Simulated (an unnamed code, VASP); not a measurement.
**C in VASP and in the unnamed code**

The input INCAR:

```
SYSTEM = C
ALGO = Normal
EDIFF = 1E-6
ENCUT = 520
GGA = PE
ISIF = 2
ISMEAR = 0
IVDW = 12
LASPH = .TRUE.
LCHARG = .FALSE.
LREAL = .FALSE.
LWAVE = .FALSE.
NBANDS = 11
NELM = 80
PREC = Accurate
SIGMA = 0.05
```

Contents of KPOINTS:

```
k-points
0
G
  15 15 15
  0 0 0
```

POSCAR

```
C
1.0
    1.2324809262      0.7115731945      3.3609366220
   -1.2324809262      0.7115731945      3.3609366220
    0.0000000000     -1.4231463891      3.3609366220
C
2
Direct
    0.1806489860      0.1806489860      0.1384888818
    0.8193510140      0.8193510140      0.8615111182
```

Input for the unnamed code:

```yaml
crystal:
  lattice:
    - [1.2324809262, 0.7115731945, 3.360936622]
    - [-1.2324809262, 0.7115731945, 3.360936622]
    - [0.0, -1.4231463891, 3.360936622]
  atoms:
    - { symbol: C, position: [0.180648986, 0.180648986, 0.1384888818] }
    - { symbol: C, position: [0.819351014, 0.819351014, 0.8615111182] }
basis:
  ecutwfc: 520.0
kpoints:
  mp_grid: { grid: [15, 15, 15] }
hamiltonian:
  xc: pbe
  pseudopotentials: { kind: paw, paw: { folder: soft_1 } }
  dispersion: d3bj
scf:
  occupations: { method: gaussian, width: 0.05 }
output:
  forces: true
  stress: true
  eigenvalues: true
```

Change from the starting cell: mode 4 frozen in at +0.000 Å and mode 6 at +0.060 Å (largest displacements).

Alike in both runs: task single point; functional PBE; dispersion D3(BJ); k mesh 15 × 15 × 15; occupations gaussian, width 0.05 eV; no spin polarisation.

|  | VASP | unnamed code |
| --- | --- | --- |
| version | VASP 6.6.1 | unnamed code |
| potentials or method | VASP PAW PBE potentials, release 64 (C) | scalar-relativistic, plane waves, PAW |
| plane-wave cutoff (eV) | 520 | 520 |
| valence electrons in the cell | 8 | 8 |

The unnamed code gave:

| Quantity | Value |
| --- | --- |
| gap on the k mesh at the Fermi level (eV) | 0.49 |
| least direct gap on the mesh (eV) | 0.50 |
| pressure (GPa) | 5.7 |
| traceless stress, the component that is largest in VASP (GPa) | 14.20 |
| rms of the force components (eV/Å) | 3.171 |

Question: Estimate VASP's values.

Answer: gap on the k mesh at the Fermi level (eV): 0.49; least direct gap on the mesh (eV): 0.50; pressure (GPa): 6.0; traceless stress, the component that is largest in VASP (GPa): 14.63; rms of the force components (eV/Å): 3.176.

Atom by atom the forces differ by 0.004 eV/Å (rms over components).

Time and hardware:

- unnamed code: 4.9 s of wall time on 1 thread of an AMD EPYC 9R45 (Zen 5), started by `dft run input.yaml --threads 1 --pin off --max-ram 2048MiB --backend cpu --events-out ev --progress --plain --runs-dir out`.

Each time is that of a single run on a shared host, so it is rough. A run may also have computed things that aren't shown. The unnamed code was a development build.
